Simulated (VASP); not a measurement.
Input of a VASP 6.6.1 run:

File INCAR:

```
SYSTEM = Si62C
PREC     = Accurate       ! precision mode
ENCUT    = 520            ! plane-wave cutoff, eV
EDIFF    = 1E-6           ! SCF threshold, eV
ISMEAR   = -1             ! smearing method
SIGMA    = 0.05           ! smearing width, eV
LREAL    = Auto         
LASPH    = .TRUE.         ! aspherical terms in the spheres
NELM     = 150            ! most SCF steps
ALGO     = Normal         ! electronic algorithm
ISIF     = 2              ! what is computed and relaxed
LWAVE    = .FALSE.        ! write WAVECAR
LCHARG   = .FALSE.        ! write CHGCAR
ISPIN    = 2              ! spin polarisation
MAGMOM   = 0 0 0 0 0 0 0 0 0 0 0 0 0 0 0 0 0 0 0 0 0 0 0 0 0 0 0 0 0 0 0 0 0 0 0 0 0 0 0 0 0 0 0 0 0 0 0 0 0 0 0 0 0 0 0 0 0 0 0 0 0 0 0 ! initial moments
LORBIT   = 11             ! projections on sites
GGA      = PS             ! functional
NELECT   = 253.0        
NBANDS   = 167            ! bands
```

Contents of KPOINTS:

```
Automatic mesh
0
G
  1 1 1
  0 0 0
```

The input POSCAR:

```
Si62C
1.0
   10.8600000000      0.0000000000      0.0000000000
    0.0000000000     10.8600000000      0.0000000000
    0.0000000000      0.0000000000     10.8600000000
Si C
62 1
Direct
    0.4948016575     -0.0003525783     -0.0026920810
    0.6208914365      0.1266637201      0.1231668508
    0.7509066298      0.2492202578      0.0007882136
    0.8733312155      0.3792396869      0.1232568140
    0.7465932781      0.0012466851      0.2479637201
    0.8704406077      0.1295918048      0.3703222836
    0.0968942910      0.1139674033      0.1127951197
    0.2391308471      0.2376157459     -0.0030395028
    0.3688248619      0.3681504604      0.1194103131
    0.5000979742      0.5000134438      0.0019769797
    0.6318794659      0.6312649171      0.1195342541
    0.7624870166      0.7607395028     -0.0030742173
    0.8860487109      0.9029492634      0.1128523020
    0.2391828729      0.0001924494      0.2409694291
    0.3700042357      0.1221687845      0.3692247698
    0.4972280847      0.2507240331      0.2489045120
    0.6244762431      0.3755285451      0.3749825046
    0.7493021179      0.5028835175      0.2490274401
    0.8779098527      0.6300794659      0.3692692449
    0.4973871087      0.0018221915      0.5026255985
    0.6284009208      0.1230405157      0.6302284530
    0.7494427256      0.2507352670      0.5022198895
    0.8770883978      0.3717090239      0.6303445672
    0.7580046041     -0.0007782689      0.7587500921
    0.8871525783      0.1129372928      0.9000449355
    0.0003698895      0.5052437385     -0.0026414365
    0.1257256906      0.6273179558      0.1246103131
    0.2617269797      0.7385269797      0.0029279006
    0.3727133517      0.8744184162      0.1246974217
   -0.0012276243      0.2535009208      0.2479816759
    0.1240056169      0.3737594843      0.3794235727
    0.2491352670      0.4947505525      0.2478814917
    0.3793665746      0.6206315838      0.3662016575
    0.5052831492      0.7509326888      0.2479856354
    0.6262366483      0.8761355433      0.3794625230
   -0.0036045120      0.0036914365      0.4959407919
    0.1224237569      0.1178493554      0.6288665746
    0.2501381215      0.2438225599      0.5025773481
    0.3760055249      0.3704590239      0.6242799263
    0.5006079190      0.4994523020      0.5004608656
    0.6296279926      0.6240740331      0.6242471455
    0.7562155617      0.7500011971      0.5025235727
    0.8821160221      0.8777455801      0.6288350829
    0.2232734807     -0.0350777164      0.7502672192
    0.3572381215      0.1076983425      0.8688264273
    0.4956346225      0.2429301105      0.7521978821
    0.6251282689      0.3748535912      0.8762558932
    0.7570430939      0.5043925414      0.7522510129
    0.8924107735      0.6427374770      0.8687360037
   -0.0000353591      0.7607502762      0.2409750460
    0.1244146409      0.8756162983      0.3742901473
   -0.0017376611      0.5025686004      0.5025308471
    0.1304647330      0.6287308471      0.6226086556
    0.2546567219      0.7454044199      0.4902243094
    0.3713086556      0.8695201657      0.6226885820
    0.0009139042      0.2419915285      0.7587461326
    0.1248167587      0.3754210866      0.8748870166
    0.2504493554      0.4969740331      0.7466670350
    0.3785554328      0.6214573665      0.8683451197
    0.5031338858      0.7495632597      0.7467306630
    0.6247129834      0.8752007366      0.8749351750
    0.0350074586      0.7768104972      0.7500872007
   -0.0363776243      0.0362651013      0.0354285451
```

Potentials or basis: VASP PAW PBE potentials, release 64 (Si, C).

The run is started by

```bash
$ cat potpaw_PBE.64/Si/POTCAR potpaw_PBE.64/C/POTCAR > POTCAR
$ mpirun -np 1 vasp_gam > vasp.out
```

Q: What does it give for the net moment?

A: 0.00 μB per cell.

Q: What does it give for the largest force?

A: 0.029 eV/Å.

Forces in eV/Å, atoms in the order of the input:
```
Si  -0.005 -0.002  0.006
Si   0.004 -0.004 -0.003
Si  -0.006  0.004  0.005
Si   0.007 -0.003 -0.003
Si  -0.015  0.006  0.008
Si   0.004  0.001 -0.008
Si   0.029  0.002  0.002
Si   0.004  0.005  0.010
Si   0.012 -0.009  0.011
Si  -0.020  0.015  0.000
Si   0.010 -0.014  0.003
Si  -0.008  0.004  0.014
Si   0.000 -0.026 -0.004
Si  -0.002  0.004 -0.003
Si   0.007  0.002 -0.002
Si  -0.001  0.002  0.008
Si  -0.001  0.005 -0.007
Si  -0.005 -0.002  0.005
Si   0.000 -0.008 -0.001
Si   0.001 -0.004  0.003
Si  -0.001  0.006 -0.007
Si  -0.004 -0.001  0.008
Si  -0.007 -0.002 -0.014
Si  -0.001  0.018  0.002
Si  -0.001 -0.007 -0.009
Si   0.004  0.005  0.000
Si  -0.013 -0.006  0.008
Si  -0.007 -0.010 -0.021
Si   0.016  0.018  0.015
Si  -0.007  0.009  0.006
Si  -0.003 -0.001 -0.001
Si   0.004  0.001 -0.008
Si   0.011 -0.008 -0.004
Si  -0.005  0.001 -0.011
Si   0.001  0.002 -0.001
Si  -0.011  0.009 -0.005
Si   0.015 -0.010 -0.002
Si  -0.002  0.003 -0.004
Si   0.005 -0.005  0.000
Si  -0.004  0.003  0.006
Si   0.006 -0.005  0.000
Si  -0.002  0.000  0.002
Si   0.011 -0.015 -0.004
Si  -0.008 -0.003  0.008
Si   0.003  0.004 -0.010
Si   0.000  0.003  0.017
Si   0.005 -0.002 -0.003
Si   0.001  0.000  0.012
Si  -0.007 -0.001 -0.007
Si  -0.006  0.004 -0.003
Si  -0.003  0.006  0.015
Si   0.001  0.002  0.009
Si   0.005  0.007  0.004
Si   0.010 -0.011 -0.017
Si  -0.004 -0.003  0.006
Si  -0.016  0.003  0.001
Si  -0.001 -0.016  0.000
Si  -0.003 -0.003 -0.006
Si   0.001  0.007 -0.010
Si   0.002  0.003 -0.010
Si   0.011  0.000 -0.003
Si   0.005  0.004  0.011
C   -0.008  0.013 -0.013
```

Caveat: the k points lie up to 0.58 Å⁻¹ apart; the cell carries a net charge on a neutralising background, which shifts energy and pressure; no moment was typed at the start, so none could form; the PAW data sets were made with another functional, which shifts forces and pressure a little.

The PBEsol single point behind this (63 atoms in its input) needed 13 min of wall time on one MPI rank of Intel Xeon Platinum 8259CL (Skylake/Cascade Lake). The host was shared with other jobs, which can slow a run.
